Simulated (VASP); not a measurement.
TaN, 2 atoms in the cell. Symmetry: Pm-3m, No. 221, cubic system. Conventional cell: a = 2.732 Å, b = 2.732 Å, c = 2.732 Å, α = 90.00°, β = 90.00°, γ = 90.00°. Within 3.1 Å of Ta (site symmetry m-3m) lie 8 N at 2.37 Å and 6 Ta at 2.73 Å. Within 3.1 Å of N (site symmetry m-3m) lie 8 Ta at 2.37 Å and 6 N at 2.73 Å. 

- Program: VASP 6.6.1
- Task: single point
- Functional: LDA
- Potentials or basis: VASP PAW LDA potentials, release 64 (Ta_pv, N)
- Cutoff: 600 eV
- k mesh: 7 × 7 × 7
- Occupations: gaussian, width 0.05 eV
- Spin: collinear spin
- Starting moments: [2.0, 0.0] μB
- Hubbard terms: Ta d U = 3.0 eV
- Dipole correction: no
- Further INCAR settings: ALGO = Normal; EDIFF = 1e-06; NBANDS = 19

Potentials or basis: VASP PAW LDA potentials, release 64 (Ta_pv, N).

The run is started by

```sh
$ cat potpaw_LDA.64/Ta_pv/POTCAR potpaw_LDA.64/N/POTCAR > POTCAR
$ mpirun -np 1 vasp_std > vasp.out
```

Hardware: 1 thread of Intel Xeon 8481C, with other jobs on the host.

Q: How long does it take, and how much memory?

A: It took 9.5 s on 1 thread of Intel Xeon 8481C (shared host), peak memory 0.15 GiB. Counts: scf iterations 14, k points 20.
